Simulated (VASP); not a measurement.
# Li (Fm-3m) in VASP: a series of runs

Runs on Li. Level: PBEsol. Tasks: single point, relaxation of cell and atoms.

Everything below comes from runs of VASP 6.6.1. Logs are shortened: lines on timing, memory, paths and dates and some standing lists are left out, and cuts for length are marked.

### 1 The cell of the first run

The structure is cubic, space group Fm-3m (No. 225). The conventional cell has a = 4.321 Å, b = 4.321 Å, c = 4.321 Å, α = 90.00°, β = 90.00°, γ = 90.00°. Li (site symmetry m-3m) has 12 Li at 3.06 Å within 4.0 Å.

This isn't the form of Li at room conditions, which is bcc.

### 2 Single point, PBEsol

Input file INCAR:

```
ALGO = Normal ; EDIFF = 1E-7
ENCUT = 520 ; GGA = PS
ISIF = 2 ; ISMEAR = 0
LASPH = T ; LCHARG = F
LREAL = F ; LWAVE = F
NBANDS = 8 ; NELM = 100
PREC = Accurate ; SIGMA = 0.1
```

Input file KPOINTS:

```
k-points
0
Gamma
  16 16 16
```

Input file POSCAR:

```
Li
1.0
    0.0000000000      2.1603707396      2.1603707396
    2.1603707396      0.0000000000      2.1603707396
    2.1603707396      2.1603707396      0.0000000000
Li
1
Direct
    0.0000000000      0.0000000000      0.0000000000
```

Potentials or basis: VASP PAW PBE potentials, release 64 (Li_sv).

Started as:

```bash
$ cat potpaw_PBE.64/Li_sv/POTCAR > POTCAR
$ mpirun -np 1 vasp_std > vasp.out
```

OUTCAR:

```text
EDIFF = 1E-7
   ENCUT = 520
   GGA = PS
   ISIF = 2
   ISMEAR = 0
   LASPH = T
   LREAL = F
   NELM = 100
   PREC = Accurate

 ion  position               nearest neighbor table
   1  0.000  0.000  0.000-

  LATTYP: Found a face centered cubic cell.
 ALAT       =     4.3207414792

  Lattice vectors:

 A1 = (   0.0000000000,   2.1603707396,   2.1603707396)
 A2 = (   2.1603707396,   0.0000000000,   2.1603707396)
 A3 = (   2.1603707396,   2.1603707396,   0.0000000000)

Analysis of symmetry for initial positions (statically):
=====================================================================
 Subroutine PRICEL returns:
 Original cell was already a primitive cell.

 Routine SETGRP: Setting up the symmetry group for a
 face centered cubic supercell.

 Subroutine GETGRP returns: Found 48 space group operations
 (whereof 48 operations were pure point group operations)
 out of a pool of 48 trial point group operations.

The static configuration has the point symmetry O_h .

Analysis of symmetry for dynamics (positions and initial velocities):
=====================================================================
 Subroutine PRICEL returns:
 Original cell was already a primitive cell.

 Routine SETGRP: Setting up the symmetry group for a
 face centered cubic supercell.

 Subroutine GETGRP returns: Found 48 space group operations
 (whereof 48 operations were pure point group operations)
 out of a pool of 48 trial point group operations.

The dynamic configuration has the point symmetry O_h .

 Subroutine INISYM returns: Found 48 space group operations
 (whereof 48 operations are pure point group operations),
 and found     1 'primitive' translations

----------------------------------------------------------------------------------------

                                     Primitive cell

  volume of cell :      20.1658

  direct lattice vectors                    reciprocal lattice vectors
     0.000000000  2.160370740  2.160370740    -0.231441757  0.231441757  0.231441757
     2.160370740  0.000000000  2.160370740     0.231441757 -0.231441757  0.231441757
     2.160370740  2.160370740  0.000000000     0.231441757  0.231441757 -0.231441757

  length of vectors
     3.055225600  3.055225600  3.055225600     0.400868882  0.400868882  0.400868882

  position of ions in fractional coordinates (direct lattice)
     0.000000000  0.000000000  0.000000000

  ion indices of the primitive-cell ions
   primitive index   ion index
                 1           1

----------------------------------------------------------------------------------------

 KPOINTS: k-points

Automatic generation of k-mesh.
 Grid dimensions read from file:
 generate k-points for:   16   16   16

 Generating k-lattice:

  Cartesian coordinates                     Fractional coordinates (reciprocal lattice)
    -0.014465110  0.014465110  0.014465110     0.062500000  0.000000000  0.000000000
     0.014465110 -0.014465110  0.014465110     0.000000000  0.062500000  0.000000000
     0.014465110  0.014465110 -0.014465110     0.000000000  0.000000000  0.062500000

  Length of vectors
     0.025054305  0.025054305  0.025054305

  Shift w.r.t. Gamma in fractional coordinates (k-lattice)
     0.000000000  0.000000000  0.000000000

 Subroutine IBZKPT returns following result:
 ===========================================

 Found    145 irreducible k-points:

 Following reciprocal coordinates:
            Coordinates               Weight
  0.000000  0.000000  0.000000      1.000000
  0.062500  0.000000  0.000000      8.000000
  0.125000  0.000000  0.000000      8.000000
  0.187500  0.000000  0.000000      8.000000
  0.250000  0.000000  0.000000      8.000000
  0.312500  0.000000  0.000000      8.000000
[... 16 lines left out ...]
 -0.125000  0.062500  0.000000     24.000000
 -0.062500  0.062500  0.000000     12.000000
 [... further k-points ...]
   k-points           NKPTS =    145   k-points in BZ     NKDIM =    145   number of bands    NBANDS=      8
   number of dos      NEDOS =    301   number of ions     NIONS =      1
   total plane-waves  NPLWV =  13824
   dimension x,y,z NGX =    24 NGY =   24 NGZ =   24
   dimension x,y,z NGXF=    48 NGYF=   48 NGZF=   48
   ions per type =               1
   NGX,Y,Z   is equivalent  to a cutoff of  13.06, 13.06, 13.06 a.u.
   NGXF,Y,Z  is equivalent  to a cutoff of  26.12, 26.12, 26.12 a.u.
 SYSTEM =  unknown system
   PREC   = accura    normal or accurate (medium, high low for compatibility)
   ISTART =      0    job   : 0-new  1-cont  2-samecut
   ICHARG =      2    charge: 1-file 2-atom 10-const
   ISPIN  =      1    spin polarized calculation?
   LNONCOLLINEAR =      F non collinear calculations
   LSORBIT =      F    spin-orbit coupling
   LASPH  =      T    aspherical Exc in radial PAW
   ENCUT  =  520.0 eV  38.22 Ry    6.18 a.u.   5.68  5.68  5.68*2*pi/ulx,y,z
   NELM   =    100;   NELMIN=  2; NELMDL= -5     # of ELM steps
   EDIFF  = 0.1E-06   stopping-criterion for ELM
   LREAL  =      F    real-space projection
   EDIFFG = 0.1E-05   stopping-criterion for IOM
   NSW    =      0    number of steps for IOM
   IBRION =     -1    ionic relax: 0-MD 1-quasi-New 2-CG
   NFREE  =      0    steps in history (QN), initial steepest desc. (CG)
   ISIF   =      2    stress and relaxation
   ISYM   =      2    0-nonsym 1-usesym 2-fastsym
   POTIM  = 0.5000    time-step for ionic-motion
   TEBEG  =    0.0;   TEEND  =   0.0 temperature during run
   PSTRESS=    0.0 pullay stress
   NELECT =       3.0000    total number of electrons
   NUPDOWN=      -1.0000    fix difference up-down
   EMIN   =  10.00;   EMAX   =-10.00  energy-range for DOS
   EFERMI =   0.00;   METHOD = LEGACY
   ISMEAR =     0;   SIGMA  =   0.10  broadening in eV -4-tet -1-fermi 0-gaus
   EFERMI_NEDOS =   21; number of points for ismear=-14 and -15
   IALGO  =     38    algorithm
   IMIX   =      4    mixing-type and parameters
     AMIX     =   0.40;   BMIX     =  1.00
     AMIX_MAG =   1.60;   BMIX_MAG =  1.00
  volume/ion in A,a.u.               =      20.17       136.09
  Fermi-wavevector in a.u.,A,eV,Ry     =   0.867448  1.639240 10.237930  0.752467
  Thomas-Fermi vector in A             =   1.985984
   LORBIT       =      0    0 simple, 1 ext, 2 COOP (PROOUT), +10 PAW based schemes
   GGA     = PS    functional components
   LHFCALC =     F    Hartree Fock is set to
   AEXX    =    0.0000 exact exchange contribution
   IVDW    =     0    specifies the selected vdW correction
   LEPSILON=     F    determine dielectric tensor
   LRPA    =     F    only Hartree local field effects (RPA)
 non-spin polarized calculation
 Gauss-broadening in eV      SIGMA  =   0.10
  energy-cutoff  :      520.00
  volume of cell :       20.17
 maximum number of plane-waves:       560
   NGX = 11   NGY = 11   NGZ = 11

 number of electron       2.9999995 magnetization

 Free energy of the ion-electron system (eV)
  ---------------------------------------------------
  ext. energy  EPLUGINS =         0.00000000
  ---------------------------------------------------
  free energy    TOTEN  =        -1.97027857 eV

  energy without entropy =       -1.96804979  energy(sigma->0) =       -1.96916418

 E-fermi :   0.6192     XC(G=0):  -7.0302

 val. band max:        0.5555269048   @ k =   0.4375   0.3750   0.0625
 cond. band min:       0.6210903269   @ k =   0.5000   0.0000   0.0000
 fundamental gap:      0.0655634221
 Fermi energy:         0.6192483161

 k-point     1 :       0.0000    0.0000    0.0000
  band No.  band energies     occupation
      1     -45.2621      2.00000
      2      -2.9205      2.00000
      3      15.0668      0.00000
      4      15.0668      0.00000
      5      15.0668      0.00000
      6      18.9190      0.00000
      7      18.9190      0.00000
      8      18.9190      0.00000

 k-point     2 :       0.0625    0.0000    0.0000
  band No.  band energies     occupation
      1     -45.2613      2.00000
      2      -2.8505      2.00000
      3      14.2783      0.00000
      4      14.9020      0.00000
      5      14.9020      0.00000
      6      18.2487      0.00000
      7      19.2085      0.00000
      8      19.2086      0.00000

 k-point     3 :       0.1250    0.0000    0.0000
  band No.  band energies     occupation
      1     -45.2592      2.00000
      2      -2.6408      2.00000
      3      12.5192      0.00000
      4      14.5330      0.00000
      5      14.5330      0.00000
      6      18.1542      0.00000
      7      19.8540      0.00000
      8      19.8540      0.00000

 k-point     4 :       0.1875    0.0000    0.0000
  band No.  band energies     occupation
      1     -45.2562      2.00000
      2      -2.2921      2.00000
      3      10.5540      0.00000
      4      14.1381      0.00000
      5      14.1382      0.00000
      6      18.4027      0.00000
      7      20.0825      0.00000
      8      20.0825      0.00000

 k-point     5 :       0.2500    0.0000    0.0000
  band No.  band energies     occupation
      1     -45.2524      2.00000
      2      -1.8057      2.00000
      3       8.6511      0.00000
      4      13.8076      0.00000
      5      13.8076      0.00000
      6      18.6383      0.00000
      7      19.3879      0.00000
      8      19.3879      0.00000
[... 177 lines left out ...]
 k-point    22 :      -0.1875    0.0625    0.0000
  band No.  band energies     occupation
      1     -45.2545      2.00000
      2      -2.0817      2.00000
      3       9.9206      0.00000
      4      12.8895      0.00000
      5      14.7102      0.00000
      6      18.3482      0.00000
      7      19.4034      0.00000
      8      19.7394      0.00000

 k-point    23 :      -0.1250    0.0625    0.0000
  band No.  band energies     occupation
      1     -45.2578      2.00000
      2      -2.4775      2.00000
      3      11.8530      0.00000
      4      13.2862      0.00000
      5      15.0265      0.00000
      6      18.0820      0.00000
      7      19.5785      0.00000
      8      20.5681      0.00000

 k-point    24 :      -0.0625    0.0625    0.0000
  band No.  band energies     occupation
      1     -45.2602      2.00000
      2      -2.7340      2.00000
      3      13.6129      0.00000
      4      13.8591      0.00000
      5      15.1378      0.00000
      6      17.9339      0.00000
      7      19.1700      0.00000
      8      20.3402      0.00000

 [... further k-points ...]

------------------------ aborting loop because EDIFF is reached ----------------------------------------

  FORCE on cell =-STRESS in cart. coord.  units (eV):
  Direction    XX          YY          ZZ          XY          YZ          ZX
  --------------------------------------------------------------------------------------
  -------------------------------------------------------------------------------------
  Total       -0.0099758     -0.0099758     -0.0099758      0.0000000      0.0000000     -0.0000000
  in kB       -0.7925822     -0.7925822     -0.7925822      0.0000000      0.0000000     -0.0000000
  external PRESSURE =      -0.7925822 kB  Pullay stress =       0.0000000 kB

 VOLUME and BASIS-vectors are now :
 -----------------------------------------------------------------------------
  energy-cutoff  :      520.00
  volume of cell :       20.17
      direct lattice vectors                 reciprocal lattice vectors
     0.000000000  2.160370740  2.160370740    -0.231441757  0.231441757  0.231441757
     2.160370740  0.000000000  2.160370740     0.231441757 -0.231441757  0.231441757
     2.160370740  2.160370740  0.000000000     0.231441757  0.231441757 -0.231441757

 POSITION                                       TOTAL-FORCE (eV/Angst)
 -----------------------------------------------------------------------------------
      0.00000      0.00000      0.00000        -0.000000     -0.000000      0.000000
 -----------------------------------------------------------------------------------
    total drift:                               -0.000000      0.000000     -0.000000

  FREE ENERGIE OF THE ION-ELECTRON SYSTEM (eV)
  ---------------------------------------------------
  free  energy   TOTEN  =        -1.9702785738 eV

  energy  without entropy=       -1.9680497906  energy(sigma->0) =       -1.96916418
```

Run time: 19 s. Hardware: 1 thread of Intel Xeon 8259CL, shared host; peak memory 0.14 GiB.

Results:

| Property | Result |
| --- | --- |
| Free energy | -1.9703 eV |
| Band gap on the k mesh | zero (an odd number of electrons rules out a gap without spin polarisation) |

Caveat: the cutoff is under 1.25 times the usual one of these potentials, so pressure, stress and relaxed cells hold a basis-set (Pulay) error; the PAW data sets were made with another functional, which shifts forces and pressure a little.

(Part 1 of 2 ends here.)
